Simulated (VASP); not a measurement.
Runs of VASP 6.6.1 on Cr. The structure is that of space group Im-3m (No. 229), or close to it. The cells are those of the table. 

| task | cell | k mesh | gap on the mesh (eV) | pressure (GPa) |
| --- | --- | --- | --- | --- |
| single point | a = 2.732 Å, 2 atoms | 16 × 16 × 16 | none | 21.2 |
| single point | a = 2.760 Å, 2 atoms | 16 × 16 × 16 | none | 9.7 |
| relaxation of cell and atoms | relaxed from a = 2.884 Å, 2 atoms | 8 × 8 × 8 | none | -0.3 |
| single point | a = 2.843 Å, 2 atoms | 16 × 16 × 16 | none | (a) |
| single point | a = 2.816 Å, 2 atoms | 16 × 16 × 16 | none | -8.5 |

Alike in all rows: level LDA; potentials or basis VASP PAW LDA potentials, release 64 (Cr_pv); no spin polarisation; cutoff (eV) 500; smearing gaussian 0.1 eV.

Problem. Fill in the values left out.

Solution. (a) -15.6.

Caveats: the run has no spin polarisation; the cell stands under pressure (at least some runs); the cell stands under tension (at least some runs).

A gap of «none» marks levels without a gap at the run's occupations.

Wall time of the runs with 2 atoms in the input: LDA cell relaxation, 30 s; LDA single point (4 runs), 39 to 83 s each. They ran on one MPI rank of Intel Xeon (Emerald Rapids) or Intel Xeon 8481C. This isn't a like-for-like benchmark. The hosts were shared with other jobs, which can slow a run.
